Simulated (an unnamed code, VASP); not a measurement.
# One calculation of Ti4B, two programs

```
Ti B
1.0
    -2.70086    2.70086    2.70086
     2.70086   -2.70086    2.70086
     2.70086    2.70086   -2.70086
Ti B
4 1
Direct
  0.50276 0.50276 0.50276
  0.00000 0.00000 0.49724
  0.00000 0.49724 0.00000
  0.49724 0.00000 0.00000
  0.00000 0.00000 0.00000
```

Alike in both runs: functional PBE; k mesh 6 × 6 × 6; occupations gaussian, width 0.1 eV; no spin polarisation.

The unnamed code relaxed the structure, and its values are those at the end. VASP's run is a single point on that final structure, the one shown.

```csv
,VASP,unnamed code
version,VASP 6.6.1,unnamed code
potentials or method,"VASP PAW PBE potentials, release 64 (Ti_sv, B)","scalar-relativistic, plane waves, PAW"
plane-wave cutoff (eV),520,420
valence electrons in the cell,51,51
```

```tsv
	VASP	unnamed code	unnamed code less VASP
gap on the k mesh at the Fermi level (eV)	none	none	-
pressure (GPa)	0.3	0.4	+0.11
```

A gap of «none» marks a metal or a gap that the smearing closes.

Run times:

- unnamed code: 29 s of wall time on 1 thread of an Intel Xeon at 2.7 GHz, started by `dft run input.yaml --threads 1 --pin off --max-ram 2560MiB --backend cpu --events-out ev --progress --plain --runs-dir out`.

Each time is that of a single run on a shared host, so it is rough. The unnamed code's time covers its whole relaxation, of 7 steps. The unnamed code was a development build.
